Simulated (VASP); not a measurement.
Runs of VASP 6.6.1 on Ni. The structure is that of space group Fm-3m (No. 225), or close to it. The cells are those of the table. 

| task | cell | k mesh | cutoff (eV) | smearing | gap on the mesh (eV) | pressure (GPa) | moment (μB) | relaxed volume (Å³/atom) |
| --- | --- | --- | --- | --- | --- | --- | --- | --- |
| single point | a = 2.489 Å, angles 60.0°, 1 atom | 8 × 8 × 8 | 600 | gaussian 0.1 eV | none | -0.1 | 0.70 | - |
| single point | a = 2.632 Å, angles 60.0°, 1 atom | 8 × 8 × 8 | 520 | gaussian 0.1 eV | none | -21.5 | (a) | - |
| relaxation of cell and atoms | relaxed from a = 2.489 Å, angles 60.0°, 1 atom | 18 × 18 × 18 | 600 | gaussian 0.1 eV | none | 0.0 | 0.62 | (b) |
| relaxation of cell and atoms | relaxed from a = 2.632 Å, angles 60.0°, 1 atom | 8 × 8 × 8 | 600 | gaussian 0.1 eV | none | -0.3 | 0.70 | 10.92 |
| single point | a = 2.487 Å, angles 60.0°, 1 atom | 18 × 18 × 18 | 600 | methfessel-paxton 0.1 eV | none | -0.2 | 0.62 | - |
| single point | a = 2.487 Å, angles 60.0°, 1 atom | 18 × 18 × 18 | 520 | gaussian 0.1 eV | none | 0.0 | 0.62 | - |

Alike in all rows: level PBE; potentials or basis VASP PAW PBE potentials, release 64 (Ni); spin collinear, ferromagnetic start.

**Question.** Fill in the values left out.

**Answer.** (a) 0.69; (b) 10.87.

Caveats: some runs use coarse meshes; the volume moved by over 15 % at a fixed basis, so the end points are rough (some runs).

A gap of «none» marks levels without a gap at the run's occupations.

Wall-clock times: PBE single point (4 runs), 8.4 s to 1.8 min each; PBE cell relaxation (2 runs), 46 to 52 s each. They ran on one MPI rank of Intel Xeon 8259CL or Intel Xeon Platinum 8375C (Ice Lake). Launch command: `mpirun -np 1 vasp_std > vasp.out`. This isn't a like-for-like benchmark. The hosts were shared with other jobs.
